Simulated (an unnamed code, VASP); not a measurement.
## One calculation of AgO, two programs

The input INCAR:

```
ALGO     = Normal         # electronic algorithm
EDIFF    = 1E-6           # SCF threshold, eV
ENCUT    = 520            # plane-wave cutoff, eV
GGA      = PE             # functional
ISIF     = 2              # what is computed and relaxed
ISMEAR   = 0              # smearing method
LASPH    = T              # aspherical terms in the spheres
LCHARG   = F              # write CHGCAR
LREAL    = F              # projectors in reciprocal space
LWAVE    = F              # write WAVECAR
NBANDS   = 25             # bands
NELM     = 80             # most SCF steps
PREC     = Accurate       # precision mode
SIGMA    = 0.1            # smearing width, eV
```

The input KPOINTS:

```
k-points
0
Gamma
  4 4 8
```

The input POSCAR:

```
AgO
1.0
    4.3351240000      0.0000000000      0.0000000000
    0.0000000000      4.6224059000      0.0000000000
    0.0000000000      0.0000000000      2.4787166300
Ag O
2 2
Direct
    0.5000000000      0.0000000000      0.8349999800
    0.0000000000      0.5000000000      0.1650000200
    0.0000000000      0.0000000000      0.0000000000
    0.5000000000      0.5000000000      0.0000000000
```

Input for the unnamed code:

```yaml
crystal:
  lattice:
    - [4.335124, 0.0, 0.0]
    - [0.0, 4.6224059, 0.0]
    - [0.0, 0.0, 2.47871663]
  atoms:
    - { symbol: Ag, position: [0.5, 0.0, 0.83499998] }
    - { symbol: Ag, position: [0.0, 0.5, 0.16500002] }
    - { symbol: O, position: [0.0, 0.0, 0.0] }
    - { symbol: O, position: [0.5, 0.5, 0.0] }
basis:
  ecutwfc: 420
kpoints:
  mp_grid: { grid: [4, 4, 8] }
hamiltonian:
  xc: pbe
scf:
  occupations: { method: gaussian, width: 0.1 }
  lower_state_search: "off"
output:
  forces: true
  stress: true
  eigenvalues: true
```

Change from the starting cell: species swapped into the InSb type (Pmmn, No. 59).

Alike in both runs: task single point; functional PBE; k mesh 4 × 4 × 8; occupations gaussian, width 0.1 eV; no spin polarisation.

|  | VASP | unnamed code |
| --- | --- | --- |
| version | VASP 6.6.1 | unnamed code |
| potentials or method | VASP PAW PBE potentials, release 64 (Ag, O), cutoff 520 eV | scalar-relativistic, plane waves, PAW |
| valence electrons in the cell | 34 | 50 |

The unnamed code gave:

```
gap on the k mesh at the Fermi level (eV)                     : none
pressure (GPa)                                                : 10.5
traceless stress, the component that is largest in VASP (GPa) : 30.97
rms of the force components (eV/Å)                            : 0.151
```

**Question.** Which values does VASP return?

**Answer.** gap on the k mesh at the Fermi level (eV): none; pressure (GPa): 10.3; traceless stress, the component that is largest in VASP (GPa): 30.74; rms of the force components (eV/Å): 0.149.

Atom by atom the forces differ by 0.002 eV/Å (rms over components). A gap of «none» marks a metal or a gap that the smearing closes. The functional is the same, so the differences come from potentials, cutoffs and numerics. VASP's potentials hold 34 valence electrons a cell and the unnamed code's 50, so a difference there can come from the potentials and not from the codes.

The k mesh is coarse, so the values compare programs but aren't converged.

Run times:

|  | unnamed code | VASP |
| --- | --- | --- |
| wall time | 2.6 s | not given |
| run on | 1 thread | 1 core |
| processor | Arm Neoverse V2 | Intel Xeon 8259CL |
| launch command | `dft run input.yaml --threads 1 --pin off --max-ram 2048MiB --backend cpu --events-out ev --progress --plain --runs-dir out` | `mpirun -np 1 vasp_std > vasp.out` |

Each time is that of a single run on a host shared with other jobs, which can slow it. A time includes anything else that the run computed. The unnamed code was a development build. These times show the scale of the cost.
